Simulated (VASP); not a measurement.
# PaSb: single point with PBE

The system is PaSb.

```
Pa Sb
1.0
     0.00000    3.52526    3.52526
     3.52526    0.00000    3.52526
     3.52526    3.52526    0.00000
Pa Sb
1 1
Direct
  0.00000 0.00000 0.00000
  0.25000 0.25000 0.25000
```

```json
{
  "Program": "VASP 6.6.1",
  "Task": "single point",
  "Functional": "PBE",
  "Potentials or basis": "VASP PAW PBE potentials, release 64 (Pa, Sb)",
  "Cutoff": "520 eV",
  "k mesh": "6 × 6 × 6",
  "Occupations": "gaussian, width 0.05 eV",
  "Spin": "collinear spin",
  "Starting moments": "[2.0, 0.0] μB",
  "Dipole correction": "no",
  "Further INCAR settings": "ALGO = Normal; EDIFF = 1e-06; NBANDS = 20"
}
```

```
Pressure                                              : -0.6 GPa
Band gap on the k mesh                                : zero (filled and empty bands overlap)
Net moment                                            : 2.00 μB per cell
Site moments                                          : Pa +1.54; Sb -0.04 μB
Valence electrons inside the program's atomic spheres : Pa 10.41; Sb 2.60
```

Levels at points of the mesh, in eV from the Fermi level:
Spin up:
```tsv
k point	band 6	band 7	band 8	band 9	band 10	band 11	band 12	band 13	band 14	band 15
(0.00, 0.00, 0.00)	-2.74	-2.74	-2.74	-0.95	0.07	0.07	0.07	0.47	0.47	0.47
(0.50, 0.00, 0.00)	-3.15	-2.36	-2.36	-0.40	-0.12	0.14	0.14	0.23	0.23	0.48
(0.50, 0.50, 0.00)	-3.79	-1.61	-1.61	-0.59	-0.27	0.11	0.11	0.22	0.27	0.61
```
Spin down:
| k point | band 5 | band 6 | band 7 | band 8 | band 9 | band 10 | band 11 | band 12 |
| --- | --- | --- | --- | --- | --- | --- | --- | --- |
| (0.00, 0.00, 0.00) | -9.62 | -2.49 | -2.49 | -2.49 | 0.30 | 0.93 | 0.93 | 0.93 |
| (0.50, 0.00, 0.00) | -8.96 | -2.85 | -2.16 | -2.16 | 0.64 | 0.71 | 0.71 | 1.02 |
| (0.50, 0.50, 0.00) | -8.71 | -3.56 | -1.45 | -1.45 | 0.32 | 0.75 | 0.85 | 0.88 |

Run time: 36 s on 1 thread of Intel(R) Xeon(R) 6975P-C (Granite Rapids) (shared host), peak memory 0.31 GiB.

Caveat: spin-orbit coupling is left out, which moves the levels of the heavy elements.
